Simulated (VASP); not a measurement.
Runs of VASP 6.6.1 on AgPdO2. The structure is orthorhombic, space group Pmmm (No. 47). The conventional cell has a = 3.005 Å, b = 3.347 Å, c = 5.423 Å, α = 90.00°, β = 90.00°, γ = 90.00°. Ag (site symmetry mmm) has 4 O at 2.17 Å and 2 Ag at 3.00 Å within 3.1 Å. Pd (site symmetry mmm) has 4 O at 2.01 Å within 2.7 Å. O (site symmetry mm2) has 2 Pd at 2.01 Å and 2 Ag at 2.17 Å and 2 O at 2.67 to 2.75 Å within 2.8 Å. 

```tsv
k mesh	gap on the mesh (eV)	pressure (GPa)	largest force (eV/Å)
4 × 4 × 2	none	-7.8	0.25
7 × 6 × 4	none	(a)	0.19
3 × 3 × 2	none	-8.7	0.02
6 × 5 × 3	none	-7.8	0.19
5 × 4 × 3	none	-7.8	0.22
```

Alike in all rows: task single point; level LDA; potentials or basis VASP PAW LDA potentials, release 64 (Ag, Pd, O); no spin polarisation; cell as given; cutoff (eV) 520; smearing fermi-dirac 0.1 eV.

Task: Fill in the values left out.

Result: (a) -7.9.

Caveats: some runs use coarse meshes; an odd number of electrons without spin polarisation forces a metal; a magnetic or distorted state may lie lower; the cell stands under tension (at least some runs).

A k mesh can miss the band edges, and the runs leave out spin-orbit coupling on Ag, Pd.

A gap of «none» marks levels without a gap at the run's occupations.

Time and hardware: 5 timed runs behind this (LDA single point; inputs of 4 atoms) took 4.6 to 22 s of wall time each (median 8.1 s), on one MPI rank of Intel Xeon 6975P-C (Granite Rapids). Launch command: `mpirun -np 1 vasp_std > vasp.out`. The hosts were shared, so the times are rough.
